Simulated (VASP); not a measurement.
Slab: HfO2, a slab with vacuum.

```
Hf O
1.0
     3.09604    0.00000    0.00000
    -1.54802    2.68125    0.00000
     0.00000    0.00000   29.68409
Hf O
1 2
Direct
  0.33333 0.66667 0.30319
  0.66667 0.33333 0.34203
  0.66667 0.33333 0.26435
```

Base run:

```yaml
Program: VASP 6.6.1
Functional: PBE
Potentials_or_basis: VASP PAW PBE potentials, release 64 (Hf_pv, O)
Cutoff: 520 eV
k_mesh: 9 × 9 × 1
Occupations: gaussian, width 0.01 eV
Spin: no spin polarisation
```

Its results: band gap on the k mesh 2.09 eV, indirect (least direct gap 2.13 eV); largest force 0.286 eV/Å.

The run is repeated on the same cell with these changes: functional from PBE to r2SCAN; further incar settings from ALGO = Normal; EDIFF = 1e-07; NBANDS = 18 to ALGO = Normal; EDIFF = 1e-06; NBANDS = 18. What comes out?

Band gap on the k mesh 2.52 eV, indirect (least direct gap 2.58 eV); largest force 0.173 eV/Å.

Caveats: spin-orbit coupling is left out, which moves the levels of the heavy elements; the PAW data sets were made with another functional, which shifts forces and pressure a little (some runs).

A k mesh can miss the band edges.

Wall-clock times with 3 atoms in the input: PBE single point, 73 s; r2SCAN single point, 6.4 min. They ran on one MPI rank of Intel Xeon Platinum 8259CL (Skylake/Cascade Lake). Launch command: `mpirun -np 1 vasp_std > vasp.out`. This isn't a like-for-like benchmark. The hosts were shared with other jobs.
